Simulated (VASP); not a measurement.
Write the native input for VASP 6.6.1 that does the following.

* Task: single point
* Functional: RPBE
* Potentials or basis: VASP PAW PBE potentials, release 64 (I, Cu)
* Cutoff: 520 eV
* k mesh: 8 × 8 × 8
* Occupations: fermi-dirac, width 0.05 eV
* Spin: no spin polarisation
* Dipole correction: no
* Further INCAR settings: ALGO = Normal; EDIFF = 1e-06; NBANDS = 16

The structure of CuI lies in POSCAR:

```
CuI
1.0
    0.0000000000      3.0315000000      3.0315000000
    3.0315000000      0.0000000000      3.0315000000
    3.0315000000      3.0315000000      0.0000000000
I Cu
1 1
Direct
    0.0000000000      0.0000000000      0.0000000000
    0.7500000000      0.7500000000      0.7500000000
```

These files were run (other wordings do the same):

INCAR

```
SYSTEM = CuI
  PREC = Accurate
  ENCUT = 520
  EDIFF = 1E-6
  ISMEAR = -1
  SIGMA = 0.05
  LREAL = .FALSE.
  LASPH = .TRUE.
  NELM = 60
  ALGO = Normal
  ISIF = 2
  LWAVE = .FALSE.
  LCHARG = .TRUE.
  GGA = RP
  LELF = .TRUE.
  LVHAR = .TRUE.
  NBANDS = 16
```

KPOINTS

```
regular mesh
0
G
  8 8 8
  0 0 0
```

Potentials or basis: VASP PAW PBE potentials, release 64 (I, Cu).

Command:

```console
$ cat potpaw_PBE.64/I/POTCAR potpaw_PBE.64/Cu/POTCAR > POTCAR
$ mpirun -np 1 vasp_std > vasp.out
```

It gave:

| Item | Value |
| --- | --- |
| Pressure | 2.4 GPa |
| Band gap on the k mesh | 1.28 eV |

Caveat: the PAW data sets were made with another functional, which shifts forces and pressure a little; spin-orbit coupling is left out, which moves the levels of the heavy elements.

It took 22 s on 1 thread of Intel(R) Xeon(R) Platinum 8488C (Sapphire Rapids), with other jobs on the host, peak memory 0.18 GiB.
